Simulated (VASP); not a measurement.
Wanted: the native input for a VASP 6.6.1 run.

| Quantity | Value |
| --- | --- |
| Task | electric field gradients |
| Functional | LDA |
| Potentials or basis | VASP PAW LDA potentials, release 64 (Ti_sv, Pd_sv_GW) |
| Cutoff | 470 eV |
| k mesh | 16 × 16 × 16 |
| Occupations | fermi-dirac, width 0.05 eV |
| Spin | no spin polarisation |
| Dipole correction | no |
| Further INCAR settings | ALGO = Normal; EDIFF = 1e-08; NBANDS = 31 |

The structure of TiPd2 lies in POSCAR:

```
TiPd2
1.0
   -1.0978795644      1.5578330110      3.3385726896
    1.0978795644     -1.5578330110      3.3385726896
    1.0978795644      1.5578330110     -3.3385726896
Ti Pd
1 2
Direct
    0.0000000000      0.0000000000      0.0000000000
    0.6638790927      0.6638790927      0.0000000000
    0.3361209073      0.3361209073      0.0000000000
```

These files were run (other wordings do the same):

INCAR

```
SYSTEM = TiPd2
  PREC = Accurate
  ENCUT = 470
  EDIFF = 1E-8
  ISMEAR = -1
  SIGMA = 0.05
  LREAL = .False.
  LASPH = .True.
  NELM = 120
  ALGO = Normal
  ISIF = 2
  LWAVE = .False.
  LCHARG = .False.
  LEFG = .True.
  NBANDS = 31
  GGA_COMPAT = .False.
```

KPOINTS

```
Automatic mesh
0
Gamma
  16 16 16
  0 0 0
```

Potentials or basis: VASP PAW LDA potentials, release 64 (Ti_sv, Pd_sv_GW).

The run is started by

```console
$ cat potpaw_LDA.64/Ti_sv/POTCAR potpaw_LDA.64/Pd_sv_GW/POTCAR > POTCAR
$ mpirun -np 1 vasp_std > vasp.out
```

Results of the run:

```
Pressure                                : 556.7 GPa
Largest force                           : 0.003 eV/Å
Band gap on the k mesh                  : zero (bands 24 and 25 overlap by 3.96 eV)
Largest electric field gradient by atom : Ti +109.1; Pd +93.7 V/Å²
```

Caveat: the cell stands under pressure; without QUAD_EFG the Cq values of the log hold for a quadrupole moment of 1 mb, not for the nuclei.

It took 9.7 min on 1 thread of Intel(R) Xeon(R) Platinum 8559C (Emerald Rapids), with other jobs on the host, peak memory 0.51 GiB.
